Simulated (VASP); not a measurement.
# ZnGa7P8 (a cell with a defect) in VASP: further runs

Aim: see how the results for ZnGa7P8 (a cell with a defect) move with the level of theory and the settings. Levels: PBE, PBE+D4. Tasks: single point.

Everything below comes from runs of VASP 6.6.1. Logs are shortened: lines on timing, memory, paths and dates and some standing lists are left out, and cuts for length are marked.

## 1. The cell of the first run

The cell holds a defect, 16 atoms: a = 7.785 Å, b = 7.785 Å, c = 7.785 Å, α = 60.00°, β = 60.00°, γ = 60.00°.

## 2. Single point, PBE

INCAR

```
ALGO = Normal
EDIFF = 1E-6
ENCUT = 400
GGA = PE
GGA_COMPAT = F
ISIF = 2
ISMEAR = 0
LASPH = T
LCHARG = F
LREAL = F
LWAVE = F
NBANDS = 86
NELECT = 144.0
NELM = 120
PREC = Accurate
SIGMA = 0.01
```

KPOINTS

```
k-points
0
Gamma
  2 2 2
```

POSCAR

```
ZnGa7P8
1.0
    0.0000000000      5.5051169668     -5.5051169668
    5.5051169668      5.5051169668      0.0000000000
    5.5051169668      0.0000000000     -5.5051169668
Zn Ga P
1 7 8
Direct
   -0.0022727858      0.0003482633      0.5023289459
    0.0024294092      0.4959842399      0.5064111933
    0.4938125140      0.0044941715      0.5063595586
    0.4938666111      0.4961027895      0.5063354754
    0.0024519651      0.0045332040      0.9978720216
    0.0024817536      0.4959356170      0.9978591747
    0.4938612543      0.0044580233      0.9979869847
    0.4981209497      0.5002608411      1.0021353557
    0.1218568039      0.1240155320      0.1308922639
    0.1217929545      0.6257068598      0.1275944914
    0.6236309037      0.1238733302      0.1275819763
    0.6236449032      0.6256938066      0.1275733013
    0.1218300052      0.1240429271      0.6259572552
    0.1218676376      0.6289221434      0.6259522488
    0.6263737366      0.1241626184      0.6260680458
    0.6236315097      0.6257105565      0.6257418555
```

Potentials or basis: VASP PAW PBE potentials, release 64 (Zn, Ga_d, P).

Run with:

```
> cat potpaw_PBE.64/Zn/POTCAR potpaw_PBE.64/Ga_d/POTCAR potpaw_PBE.64/P/POTCAR > POTCAR
> mpirun -np 1 vasp_std > vasp.out
```

OUTCAR:

```text
EDIFF = 1E-6
   ENCUT = 400
   GGA = PE
   ISIF = 2
   ISMEAR = 0
   LASPH = T
   LREAL = F
   NELECT = 144.0
   NELM = 120
   PREC = Accurate

 ion  position               nearest neighbor table
   1  0.998  0.000  0.502-  15 2.36  13 2.36  14 2.36   9 2.36
   2  0.002  0.496  0.506-  14 2.36  13 2.37  16 2.41  10 2.41
   3  0.494  0.004  0.506-  15 2.37  13 2.37  11 2.41  16 2.41
   4  0.494  0.496  0.506-  15 2.37  14 2.37  12 2.41  16 2.41
   5  0.002  0.005  0.998-   9 2.36  13 2.36  11 2.41  10 2.41
   6  0.002  0.496  0.998-  14 2.36   9 2.36  10 2.41  12 2.41
[... 8 lines left out ...]
  15  0.626  0.124  0.626-   1 2.36   7 2.36   3 2.37   4 2.37
  16  0.624  0.626  0.626-   8 2.39   4 2.41   3 2.41   2 2.41

  LATTYP: Found a face centered cubic cell.
 ALAT       =    11.0102339336

  Lattice vectors:

 A1 = (   0.0000000000,   5.5051169668,  -5.5051169668)
 A2 = (   5.5051169668,   5.5051169668,   0.0000000000)
 A3 = (   5.5051169668,   0.0000000000,  -5.5051169668)

Analysis of symmetry for initial positions (statically):
=====================================================================
 Subroutine PRICEL returns:
 Original cell was already a primitive cell.

 Routine SETGRP: Setting up the symmetry group for a
 face centered cubic supercell.

 Subroutine GETGRP returns: Found  1 space group operations
 (whereof  1 operations were pure point group operations)
 out of a pool of 48 trial point group operations.

The static configuration has the point symmetry C_1 .

Analysis of symmetry for dynamics (positions and initial velocities):
=====================================================================
 Subroutine PRICEL returns:
 Original cell was already a primitive cell.

 Routine SETGRP: Setting up the symmetry group for a
 face centered cubic supercell.

 Subroutine GETGRP returns: Found  1 space group operations
 (whereof  1 operations were pure point group operations)
 out of a pool of 48 trial point group operations.

The dynamic configuration has the point symmetry C_1 .

 Subroutine INISYM returns: Found  1 space group operations
 (whereof  1 operations are pure point group operations),
 and found     1 'primitive' translations

----------------------------------------------------------------------------------------

                                     Primitive cell

  volume of cell :     333.6796

  direct lattice vectors                    reciprocal lattice vectors
     0.000000000  5.505116967 -5.505116967    -0.090824592  0.090824592 -0.090824592
     5.505116967  5.505116967  0.000000000     0.090824592  0.090824592  0.090824592
     5.505116967  0.000000000 -5.505116967     0.090824592 -0.090824592 -0.090824592

  length of vectors
     7.785411077  7.785411077  7.785411077     0.157312807  0.157312807  0.157312807

  position of ions in fractional coordinates (direct lattice)
     0.997727214  0.000348263  0.502328946
     0.002429409  0.495984240  0.506411193
     0.493812514  0.004494171  0.506359559
     0.493866611  0.496102790  0.506335475
     0.002451965  0.004533204  0.997872022
     0.002481754  0.495935617  0.997859175
[... 8 lines left out ...]
     0.626373737  0.124162618  0.626068046
     0.623631510  0.625710557  0.625741856

  ion indices of the primitive-cell ions
   primitive index   ion index
                 1           1
                 2           2
                 3           3
                 4           4
                 5           5
                 6           6
[... 8 lines left out ...]
                15          15
                16          16

----------------------------------------------------------------------------------------

 KPOINTS: k-points

Automatic generation of k-mesh.
 Grid dimensions read from file:
 generate k-points for:    2    2    2

 Generating k-lattice:

  Cartesian coordinates                     Fractional coordinates (reciprocal lattice)
    -0.045412296  0.045412296 -0.045412296     0.500000000  0.000000000  0.000000000
     0.045412296  0.045412296  0.045412296     0.000000000  0.500000000  0.000000000
     0.045412296 -0.045412296 -0.045412296     0.000000000  0.000000000  0.500000000

  Length of vectors
     0.078656404  0.078656404  0.078656404

  Shift w.r.t. Gamma in fractional coordinates (k-lattice)
     0.000000000  0.000000000  0.000000000

 Subroutine IBZKPT returns following result:
 ===========================================

 Found      8 irreducible k-points:

 Following reciprocal coordinates:
            Coordinates               Weight
  0.000000  0.000000  0.000000      1.000000
  0.500000  0.000000  0.000000      1.000000
  0.000000  0.500000  0.000000      1.000000
  0.000000  0.000000  0.500000      1.000000
  0.500000  0.500000  0.500000      1.000000
  0.500000  0.500000  0.000000      1.000000
  0.000000  0.500000  0.500000      1.000000
  0.500000  0.000000  0.500000      1.000000
   k-points           NKPTS =      8   k-points in BZ     NKDIM =      8   number of bands    NBANDS=     86
   number of dos      NEDOS =    301   number of ions     NIONS =     16
   total plane-waves  NPLWV = 157464
   dimension x,y,z NGX =    54 NGY =   54 NGZ =   54
   dimension x,y,z NGXF=   108 NGYF=  108 NGZF=  108
   ions per type =               1   7   8
   NGX,Y,Z   is equivalent  to a cutoff of  11.53, 11.53, 11.53 a.u.
   NGXF,Y,Z  is equivalent  to a cutoff of  23.06, 23.06, 23.06 a.u.
 SYSTEM =  unknown system
   PREC   = accura    normal or accurate (medium, high low for compatibility)
   ISTART =      0    job   : 0-new  1-cont  2-samecut
   ICHARG =      2    charge: 1-file 2-atom 10-const
   ISPIN  =      1    spin polarized calculation?
   LNONCOLLINEAR =      F non collinear calculations
   LSORBIT =      F    spin-orbit coupling
   LASPH  =      T    aspherical Exc in radial PAW
   ENCUT  =  400.0 eV  29.40 Ry    5.42 a.u.  12.70 12.70 12.70*2*pi/ulx,y,z
   NELM   =    120;   NELMIN=  2; NELMDL= -5     # of ELM steps
   EDIFF  = 0.1E-05   stopping-criterion for ELM
   LREAL  =      F    real-space projection
[... 7 lines left out ...]
   TEBEG  =    0.0;   TEEND  =   0.0 temperature during run
   PSTRESS=    0.0 pullay stress
   NELECT =     144.0000    total number of electrons
   NUPDOWN=      -1.0000    fix difference up-down
   EMIN   =  10.00;   EMAX   =-10.00  energy-range for DOS
   EFERMI =   0.00;   METHOD = LEGACY
   ISMEAR =     0;   SIGMA  =   0.01  broadening in eV -4-tet -1-fermi 0-gaus
   EFERMI_NEDOS =   21; number of points for ismear=-14 and -15
   IALGO  =     38    algorithm
   IMIX   =      4    mixing-type and parameters
     AMIX     =   0.40;   BMIX     =  1.00
     AMIX_MAG =   1.60;   BMIX_MAG =  1.00
  volume/ion in A,a.u.               =      20.85       140.74
  Fermi-wavevector in a.u.,A,eV,Ry     =   1.237141  2.337857 20.823951  1.530517
  Thomas-Fermi vector in A             =   2.371720
   LORBIT       =      0    0 simple, 1 ext, 2 COOP (PROOUT), +10 PAW based schemes
   GGA     = PE    functional components
   LHFCALC =     F    Hartree Fock is set to
   AEXX    =    0.0000 exact exchange contribution
   IVDW    =     0    specifies the selected vdW correction
   LEPSILON=     F    determine dielectric tensor
   LRPA    =     F    only Hartree local field effects (RPA)
 non-spin polarized calculation
 Gauss-broadening in eV      SIGMA  =   0.01
  energy-cutoff  :      400.00
  volume of cell :      333.68
 maximum number of plane-waves:      6074
 NGX is ok and might be reduce to    54
   NGX = 25   NGY = 25   NGZ = 25

 number of electron     144.0000039 magnetization

 Free energy of the ion-electron system (eV)
  ---------------------------------------------------
  ext. energy  EPLUGINS =         0.00000000
  ---------------------------------------------------
  free energy    TOTEN  =       -65.11623712 eV

  energy without entropy =      -65.11623712  energy(sigma->0) =      -65.11623712

 E-fermi :   4.4420     XC(G=0):  -9.7082

 val. band max:        4.3934055106   @ k =   0.0000   0.0000   0.0000
 cond. band min:       5.6601047352   @ k =   0.0000   0.0000   0.0000
 fundamental gap:      1.2666992246
 Fermi energy:         4.4419723835

 k-point     1 :       0.0000    0.0000    0.0000
  band No.  band energies     occupation
      1     -10.5654      2.00000
      2     -10.5654      2.00000
      3     -10.5653      2.00000
      4     -10.4827      2.00000
      5     -10.4674      2.00000
      6     -10.4672      2.00000
[... 76 lines left out ...]
     83       7.0704      0.00000
     84       8.1085      0.00000

 k-point     2 :       0.5000    0.0000    0.0000
  band No.  band energies     occupation
      1     -10.5599      2.00000
      2     -10.5599      2.00000
      3     -10.5558      2.00000
      4     -10.4790      2.00000
      5     -10.4703      2.00000
      6     -10.4628      2.00000
[... 511 lines left out ...]
     83       8.8869      0.00000
     84       9.0887      0.00000

 k-point     8 :       0.5000    0.0000    0.5000
  band No.  band energies     occupation
      1     -10.5562      2.00000
      2     -10.5562      2.00000
      3     -10.5559      2.00000
      4     -10.4759      2.00000
      5     -10.4673      2.00000
      6     -10.4608      2.00000
[... 76 lines left out ...]
     83       8.8869      0.00000
     84       9.0889      0.00000
 [bands above 84 left out]

------------------------ aborting loop because EDIFF is reached ----------------------------------------

  FORCE on cell =-STRESS in cart. coord.  units (eV):
  Direction    XX          YY          ZZ          XY          YZ          ZX
  --------------------------------------------------------------------------------------
  -------------------------------------------------------------------------------------
  Total        9.2825705      9.2826518      9.2822743      0.0002104      0.0019800     -0.0040119
  in kB       44.5706730     44.5710634     44.5692504      0.0010105      0.0095073     -0.0192634
  external PRESSURE =      44.5703289 kB  Pullay stress =       0.0000000 kB

 VOLUME and BASIS-vectors are now :
 -----------------------------------------------------------------------------
  energy-cutoff  :      400.00
  volume of cell :      333.68
      direct lattice vectors                 reciprocal lattice vectors
     0.000000000  5.505116967 -5.505116967    -0.090824592  0.090824592 -0.090824592
     5.505116967  5.505116967  0.000000000     0.090824592  0.090824592  0.090824592
     5.505116967  0.000000000 -5.505116967     0.090824592 -0.090824592 -0.090824592

 POSITION                                       TOTAL-FORCE (eV/Angst)
 -----------------------------------------------------------------------------------
      2.76730      5.49452     -8.25798        -0.002322      0.001902     -0.001273
      5.51830      2.74383     -2.80123        -0.000960     -0.000393     -0.006763
      2.81231      2.74324     -5.50606         0.009366     -0.001257      0.000914
      5.51854      5.44990     -5.50623         0.002074     -0.010210      0.001115
      5.51836      0.03845     -5.50690        -0.000222      0.005102      0.000195
      8.22352      2.74385     -5.50699        -0.004867     -0.000816      0.000192
[... 8 lines left out ...]
      4.13011      4.13179     -6.89484         0.006309     -0.006351      0.007298
      6.88939      6.87777     -6.87795         0.002239     -0.002237     -0.001166
 -----------------------------------------------------------------------------------
    total drift:                               -0.002091      0.001932     -0.000104

  FREE ENERGIE OF THE ION-ELECTRON SYSTEM (eV)
  ---------------------------------------------------
  free  energy   TOTEN  =       -65.1162371204 eV

  energy  without entropy=      -65.1162371204  energy(sigma->0) =      -65.11623712
```

Wall time 8.7 min (1 thread of Intel Xeon 8481C, shared host); peak memory 0.43 GiB.

What came out:

| Quantity | Value |
| --- | --- |
| Free energy | -65.1162 eV |
| Largest force | 0.017 eV/Å |

Forces in eV/Å, atoms in the order of the input:
```
Zn  -0.002  0.002 -0.001
Ga  -0.001  0.000 -0.007
Ga   0.009 -0.001  0.001
Ga   0.002 -0.010  0.001
Ga   0.000  0.005  0.000
Ga  -0.005 -0.001  0.000
Ga   0.003 -0.002  0.010
Ga  -0.001  0.001 -0.001
P   -0.010  0.011  0.008
P    0.000  0.001  0.000
P    0.002  0.002  0.002
P   -0.002 -0.002  0.001
P    0.009  0.011 -0.010
P   -0.010 -0.007 -0.010
P    0.006 -0.006  0.007
P    0.002 -0.002 -0.001
```

Caveat: the k points lie up to 0.49 Å⁻¹ apart; the cell carries a net charge on a neutralising background, which shifts energy and pressure; the cell is charged against a uniform background, so pressure and absolute levels hang on convention.

## 3. Single point, PBE+D4

INCAR

```
ALGO = Normal
EDIFF = 1E-6
ENCUT = 400
GGA = PE
GGA_COMPAT = False
ISIF = 2
ISMEAR = 0
IVDW = 13
LASPH = True
LCHARG = True
LELF = True
LREAL = False
LVHAR = True
LWAVE = False
NBANDS = 86
NELECT = 144.0
NELM = 120
PREC = Accurate
SIGMA = 0.01
```

KPOINTS is that of step 2.

POSCAR is that of step 2.

Potentials or basis: VASP PAW PBE potentials, release 64 (Zn, Ga_d, P).

Run with:

```
> cat potpaw_PBE.64/Zn/POTCAR potpaw_PBE.64/Ga_d/POTCAR potpaw_PBE.64/P/POTCAR > POTCAR
> mpirun -np 1 vasp_std > vasp.out
```

OUTCAR:

```text
EDIFF = 1E-6
   ENCUT = 400
   GGA = PE
   ISIF = 2
   ISMEAR = 0
   IVDW = 13
   LASPH = True
   LREAL = False
   NELECT = 144.0
   NELM = 120
   PREC = Accurate

 ion  position               nearest neighbor table
   1  0.998  0.000  0.502-  15 2.36  13 2.36  14 2.36   9 2.36
   2  0.002  0.496  0.506-  14 2.36  13 2.37  16 2.41  10 2.41
   3  0.494  0.004  0.506-  15 2.37  13 2.37  11 2.41  16 2.41
   4  0.494  0.496  0.506-  15 2.37  14 2.37  12 2.41  16 2.41
[... 922 lines left out ...]
  Total       2.91324     2.91332     2.91295     0.00021     0.00198    -0.00401
  in kB      13.98806    13.98846    13.98664     0.00102     0.00952    -0.01928
  external pressure =       13.99 kB  Pullay stress =        0.00 kB

 VOLUME and BASIS-vectors are now :
 -----------------------------------------------------------------------------
  energy-cutoff  :      400.00
  volume of cell :      333.68
      direct lattice vectors                 reciprocal lattice vectors
     0.000000000  5.505116967 -5.505116967    -0.090824592  0.090824592 -0.090824592
     5.505116967  5.505116967  0.000000000     0.090824592  0.090824592  0.090824592
     5.505116967  0.000000000 -5.505116967     0.090824592 -0.090824592 -0.090824592

 POSITION                                       TOTAL-FORCE (eV/Angst)
 -----------------------------------------------------------------------------------
      2.76730      5.49452     -8.25798        -0.002324      0.001905     -0.001276
      5.51830      2.74383     -2.80123        -0.000960     -0.000391     -0.005429
      2.81231      2.74324     -5.50606         0.008040     -0.001258      0.000916
      5.51854      5.44990     -5.50623         0.002071     -0.008883      0.001115
      5.51836      0.03845     -5.50690        -0.000221      0.003769      0.000193
      8.22352      2.74385     -5.50699        -0.003535     -0.000813      0.000189
[... 8 lines left out ...]
      4.13011      4.13179     -6.89484         0.004020     -0.004061      0.005005
      6.88939      6.87777     -6.87795         0.003449     -0.003447     -0.002377
 -----------------------------------------------------------------------------------
    total drift:                               -0.002091      0.001932     -0.000104

  FREE ENERGIE OF THE ION-ELECTRON SYSTEM (eV)
  ---------------------------------------------------
  free  energy   TOTEN  =       -71.3262664183 eV

  energy  without entropy=      -71.3262664183  energy(sigma->0) =      -71.32626642
```

Run time: 4.6 min. Hardware: 1 thread of Intel Xeon 8481C, shared host; peak memory 0.43 GiB.

What came out:

- Free energy: -71.3263 eV
- Largest force: 0.013 eV/Å
- Dispersion energy per atom: -0.388 eV

Forces in eV/Å, atoms in the order of the input:
```
Zn  -0.002  0.002 -0.001
Ga  -0.001  0.000 -0.005
Ga   0.008 -0.001  0.001
Ga   0.002 -0.009  0.001
Ga   0.000  0.004  0.000
Ga  -0.004 -0.001  0.000
Ga   0.003 -0.002  0.009
Ga  -0.001  0.001 -0.001
P   -0.008  0.009  0.006
P   -0.002  0.002 -0.002
P    0.003  0.003  0.003
P   -0.004 -0.003  0.003
P    0.006  0.009 -0.008
P   -0.008 -0.005 -0.008
P    0.004 -0.004  0.005
P    0.003 -0.003 -0.002
```

Levels at points of the mesh, in eV from the Fermi level:
| k point | band 69 | band 70 | band 71 | band 72 | band 73 | band 74 | band 75 | band 76 |
| --- | --- | --- | --- | --- | --- | --- | --- | --- |
| (0.00, 0.00, 0.00) | -1.05 | -0.05 | -0.05 | -0.05 | 1.22 | 1.22 | 1.22 | 1.24 |
| (0.50, 0.00, 0.00) | -0.91 | -0.91 | -0.56 | -0.56 | 1.73 | 1.81 | 2.08 | 2.08 |
| (0.00, 0.50, 0.00) | -0.91 | -0.91 | -0.56 | -0.56 | 1.73 | 1.81 | 2.08 | 2.08 |
| (0.00, 0.00, 0.50) | -0.91 | -0.91 | -0.56 | -0.56 | 1.73 | 1.81 | 2.08 | 2.08 |
| (0.50, 0.50, 0.50) | -0.91 | -0.91 | -0.56 | -0.56 | 1.73 | 1.81 | 2.08 | 2.08 |
| (0.50, 0.50, 0.00) | -1.41 | -1.38 | -1.05 | -1.05 | 1.94 | 1.97 | 2.78 | 2.78 |
| (0.00, 0.50, 0.50) | -1.41 | -1.38 | -1.05 | -1.05 | 1.94 | 1.97 | 2.78 | 2.78 |
| (0.50, 0.00, 0.50) | -1.41 | -1.38 | -1.05 | -1.05 | 1.94 | 1.97 | 2.78 | 2.78 |

Caveat: the k points lie up to 0.49 Å⁻¹ apart; the cell carries a net charge on a neutralising background, which shifts energy and pressure; the cell is charged against a uniform background, so pressure and absolute levels hang on convention.
